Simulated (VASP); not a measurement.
Input of a VASP 6.6.1 run:

Contents of INCAR:

```
ALGO     = Normal         # electronic algorithm
DIPOL    = 0.5 0.5 0.494
EDIFF    = 1E-6           # SCF threshold, eV
ENCUT    = 520            # plane-wave cutoff, eV
GGA      = PE             # functional
GGA_COMPAT= False        
IDIPOL   = 3            
ISIF     = 2              # what is computed and relaxed
ISMEAR   = 0              # smearing method
IVDW     = 12             # dispersion correction
LASPH    = True           # aspherical terms in the spheres
LCHARG   = True           # write CHGCAR
LDIPOL   = True         
LELF     = True           # ELF
LREAL    = False          # projectors in reciprocal space
LVACPOTAV= True         
LVHAR    = True         
LWAVE    = False          # write WAVECAR
NBANDS   = 21             # bands
NELM     = 120            # most SCF steps
NELMDL   = -8           
PREC     = Accurate       # precision mode
SIGMA    = 0.04           # smearing width, eV
```

The input KPOINTS:

```
k-points
0
Gamma
  12 12 1
```

POSCAR

```
MgSb2I2
1.0
    4.0685005395      0.0000000000      0.0000000000
   -2.0342502697      3.5234248225      0.0000000000
    0.0000000000      0.0000000000     23.2500000000
I Mg Sb
2 1 2
Direct
    0.3333333333      0.6666666667      0.3195126653
    0.6666666667      0.3333333333      0.4658890255
    0.0000000000      0.0000000000      0.3927015289
    0.0000000000      0.0000000000      0.6109880841
    0.6666666667      0.3333333333      0.6818764381
```

Potentials or basis: VASP PAW PBE potentials, release 64 (I, Mg, Sb).

Launch:

```sh
$ cat potpaw_PBE.64/I/POTCAR potpaw_PBE.64/Mg/POTCAR potpaw_PBE.64/Sb/POTCAR > POTCAR
$ mpirun -np 1 vasp_std > vasp.out
```

Predict the largest force.

0.088 eV/Å.

What does it give for the dispersion energy per atom?

-0.293 eV.

Forces in eV/Å, atoms in the order of the input:
```
I    0.000  0.000  0.010
I    0.000  0.000 -0.008
Mg   0.000  0.000  0.000
Sb   0.000  0.000 -0.088
Sb   0.000  0.000  0.086
```

Time and hardware: the PBE+D3(BJ) single point behind this (5 atoms in its input) took 6.8 min on one MPI rank of Intel Xeon (Emerald Rapids). The host was shared, so the time is rough.
